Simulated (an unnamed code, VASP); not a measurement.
Two plane-wave programs on C

```xyz
4
Lattice="2.4361 0.0000 0.0000 -1.2180 2.1097 0.0000 0.0000 0.0000 4.0945" Properties=species:S:1:pos:R:3 pbc="T T T"
C     0.0000    1.4065    0.0006
C     1.2180    0.7032    2.0479
C     0.0000    1.4065    1.5307
C     1.2180    0.7032    3.5780
```

Change from the starting cell: strained cell.

Alike in both runs: functional LDA; k mesh 9 × 9 × 6; occupations gaussian, width 0.02 eV; no spin polarisation.

The unnamed code relaxed the structure, and its values are those at the end. VASP's run is a single point on that final structure, the one shown.

|  | VASP | unnamed code |
| --- | --- | --- |
| version | VASP 6.6.1 | unnamed code |
| potentials or method | VASP PAW LDA potentials, release 64 (C_h), cutoff 910 eV | scalar-relativistic, plane waves, PAW |
| valence electrons in the cell | 16 | 16 |

The unnamed code gave:

| Property | Result |
| --- | --- |
| gap on the k mesh at the Fermi level (eV) | 2.79 |
| least direct gap on the mesh (eV) | 5.14 |

What did VASP give for the same quantities?

gap on the k mesh at the Fermi level (eV): 2.77; least direct gap on the mesh (eV): 5.13.

LDA's correlation is that of Perdew and Zunger in VASP and of Perdew and Wang (1992) in the unnamed code. The unnamed code's warnings: stress scf threshold loose.

Noted on VASP's run: the cutoff is short for stress, so the pressure is rough.

Run times:

- unnamed code: 1.6 s of wall time on 4 threads of an Arm Neoverse V1, started by `dft run input.yaml --threads 4 --pin off --max-ram 10240MiB --backend cpu --events-out ev --progress --plain --runs-dir out`.

Each time is that of a single run on a host shared with other jobs, which can slow it. The unnamed code's time covers its whole relaxation, of 4 steps. The unnamed code was a development build.
